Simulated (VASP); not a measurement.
Wanted: the native input for a VASP 6.6.1 run.

```
Task                   : single point
Functional             : PBE
Potentials or basis    : VASP PAW PBE potentials, release 64 (Cd, Te)
Cutoff                 : 500 eV
k mesh                 : 3 × 3 × 3
Occupations            : gaussian, width 0.2 eV
Spin                   : no spin polarisation
Dipole correction      : no
Further INCAR settings : ALGO = Normal; EDIFF = 1e-06; NBANDS = 48
```

The structure of Cd6Te lies in POSCAR:

```
Cd6Te
1.0
    5.8359194393      0.0000000000      0.0000000000
    0.0000000000      5.8359194393      0.0000000000
    0.0000000000      0.0000000000      5.8359194393
Cd Te
6 1
Direct
    0.7389924447      0.5000000000      0.0000000000
    0.2610075553      0.5000000000      0.0000000000
    0.0000000000      0.7389924447      0.5000000000
    0.0000000000      0.2610075553      0.5000000000
    0.5000000000      0.0000000000      0.7389924447
    0.5000000000      0.0000000000      0.2610075553
    0.0000000000      0.0000000000      0.0000000000
```

The cell was generated, and may not be a known phase.

One way to write it, as run:

INCAR

```
SYSTEM = Cd6Te
PREC = Accurate
ENCUT = 500
EDIFF = 1E-6
ISMEAR = 0
SIGMA = 0.2
LREAL = .False.
LASPH = .True.
NELM = 120
ALGO = Normal
ISIF = 2
LWAVE = .False.
LCHARG = .False.
GGA = PE
NBANDS = 48
GGA_COMPAT = .False.
```

KPOINTS

```
Automatic mesh
0
Gamma
  3 3 3
  0 0 0
```

Potentials or basis: VASP PAW PBE potentials, release 64 (Cd, Te).

Run with:

```bash
$ cat potpaw_PBE.64/Cd/POTCAR potpaw_PBE.64/Te/POTCAR > POTCAR
$ mpirun -np 1 vasp_std > vasp.out
```

Results of the run:

The pressure is 0.4 GPa and the largest force is 0.006 eV/Å. The band gap on the k mesh is zero (bands 39 and 40 overlap by 1.03 eV).

Caveat: spin-orbit coupling is left out, which moves the levels of the heavy elements.

It took 49 s on 1 thread of Intel Xeon 8481C (shared host), peak memory 0.31 GiB.
